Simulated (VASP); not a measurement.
Input of a VASP 6.6.1 run:

Contents of INCAR:

```
SYSTEM = SbS2
PREC = Accurate
ENCUT = 600
EDIFF = 1E-7
ISMEAR = 0
SIGMA = 0.1
LREAL = .FALSE.
LASPH = .TRUE.
NELM = 100
ALGO = Normal
ISIF = 3
LWAVE = .FALSE.
LCHARG = .FALSE.
GGA = PE
IBRION = 2
NSW = 100
EDIFFG = -0.01
```

The input KPOINTS:

```
regular mesh
0
G
  8 8 8
  0 0 0
```

The input POSCAR:

```
SbS2
1.0
    5.0268365716     -2.5481401846      0.0000000000
    5.0268365716      2.5481401846      0.0000000000
    0.0000000000      0.0000000000      5.1369253411
Sb S
2 4
Direct
    0.7231287994      0.2768712006      0.7500000000
    0.2768712006      0.7231287994      0.2500000000
    0.8665233430      0.4110677516      0.2500000000
    0.5889322484      0.1334766570      0.2500000000
    0.4110677516      0.8665233430      0.7500000000
    0.1334766570      0.5889322484      0.7500000000
```

Potentials or basis: VASP PAW PBE potentials, release 64 (Sb, S).

The run is started by

```sh
$ cat potpaw_PBE.64/Sb/POTCAR potpaw_PBE.64/S/POTCAR > POTCAR
$ mpirun -np 1 vasp_std > vasp.out
```

(1) Predict the space group after relaxing (to 0.1 Å).

(2) Predict the relaxed volume.

Answers

(1) Cmcm (No. 63).

(2) 23.15 Å³/atom.

The PBE cell relaxation behind this (6 atoms in its input) took 50 min (wall time) on one MPI rank of Intel Xeon 6975P-C (Granite Rapids). The host was shared, so the time is rough.
